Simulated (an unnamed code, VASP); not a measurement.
Two plane-wave programs on C

```
C
1.0
     1.22905    0.70959    3.28297
    -1.22905    0.70959    3.28297
     0.00000   -1.41918    3.28297
C
2
Direct
  0.14606 0.14606 0.18834
  0.85394 0.85394 0.81166
```

Change from the starting cell: mode 4 frozen in at -0.063 Å and mode 6 at -0.060 Å (largest displacements).

Alike in both runs: task single point; functional PBEsol; dispersion D3(BJ); k mesh 15 × 15 × 15; occupations gaussian, width 0.05 eV; no spin polarisation.

|  | VASP | unnamed code |
| --- | --- | --- |
| version | VASP 6.6.1 | unnamed code |
| potentials or method | VASP PAW PBE potentials, release 64 (C) | scalar-relativistic, plane waves, PAW |
| plane-wave cutoff (eV) | 520 | 520 |
| valence electrons in the cell | 8 | 8 |

```tsv
	VASP	unnamed code	unnamed code less VASP
gap on the k mesh at the Fermi level (eV)	0.19	0.19	0.000
least direct gap on the mesh (eV)	0.21	0.21	+0.001
pressure (GPa)	7.1	6.5	-0.67
traceless stress, the component that is largest in VASP (GPa)	20.85	20.18	-0.672
rms of the force components (eV/Å)	4.386	4.371	-0.0145
```

VASP's potentials were made for PBE, not for PBEsol, and the unnamed code warns of the same on its side. Atom by atom the forces differ by 0.018 eV/Å (rms over components).

Cost of the runs:

|  | VASP | unnamed code |
| --- | --- | --- |
| wall time | not given | 9 s |
| run on | 1 core | 1 thread |
| processor | Intel Xeon 6975P-C (Granite Rapids) | AMD EPYC 7R43 (Zen 3) |
| launch command | `mpirun -np 1 vasp_std > vasp.out` | `dft run input.yaml --threads 1 --pin off --max-ram 2048MiB --backend cpu --events-out ev --progress --plain --runs-dir out` |

Each run was timed once on a shared host, so it is rough. A time includes anything else that the run computed. The unnamed code was a development build.
